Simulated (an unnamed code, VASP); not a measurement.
One calculation of Se, two programs

The input INCAR:

```
ALGO = Normal
EDIFF = 1E-6
ENCUT = 520
GGA = PE
ISIF = 2
ISMEAR = 0
LASPH = True
LCHARG = False
LREAL = False
LWAVE = False
NBANDS = 9
NELM = 60
PREC = Accurate
SIGMA = 0.05
```

Contents of KPOINTS:

```
k-points
0
Gamma
  18 18 18
```

File POSCAR:

```
Se
1.0
   -1.6962638626      1.6962638626      1.6962638626
    1.6962638626     -1.6962638626      1.6962638626
    1.6962638626      1.6962638626     -1.6962638626
Se
1
Direct
    0.0000000000      0.0000000000      0.0000000000
```

Input for the unnamed code:

```yaml
crystal:
  lattice:
    - [-1.6962638626, 1.6962638626, 1.6962638626]
    - [1.6962638626, -1.6962638626, 1.6962638626]
    - [1.6962638626, 1.6962638626, -1.6962638626]
  atoms:
    - { symbol: Se, position: [0.0, 0.0, 0.0] }
basis:
  ecutwfc: 420
  ecutrho_ratio: 4
kpoints:
  mp_grid: { grid: [18, 18, 18] }
hamiltonian:
  xc: pbe
scf:
  occupations: { method: gaussian, width: 0.05 }
output:
  forces: true
  stress: true
  eigenvalues: true
```

Alike in both runs: task single point; functional PBE; k mesh 18 × 18 × 18; occupations gaussian, width 0.05 eV; no spin polarisation.

|  | VASP | unnamed code |
| --- | --- | --- |
| version | VASP 6.6.1 | unnamed code |
| potentials or method | VASP PAW PBE potentials, release 64 (Se) | scalar-relativistic, plane waves, PAW |
| plane-wave cutoff (eV) | 520 | 420 |
| valence electrons in the cell | 6 | 16 |

|  | VASP | unnamed code | unnamed code less VASP |
| --- | --- | --- | --- |
| gap on the k mesh at the Fermi level (eV) | none | none | - |
| pressure (GPa) | 3.2 | 3.2 | 0.00 |

A gap of «none» marks a metal or a gap that the smearing closes. The functional is the same, so the differences come from potentials, cutoffs and numerics. VASP's potentials hold 6 valence electrons a cell and the unnamed code's 16, so a difference there can come from the potentials and not from the codes.

How long it took:

- unnamed code: 2.8 s of wall time on 1 thread of an Arm Neoverse V1, started by `dft run input.yaml --threads 1 --pin off --max-ram 2560MiB --backend cpu --events-out ev --progress --plain --runs-dir out`.

Each time is that of a single run on a shared host, so it is rough. A run may also have computed things that aren't shown. The unnamed code was a development build. These times show the scale of the cost.
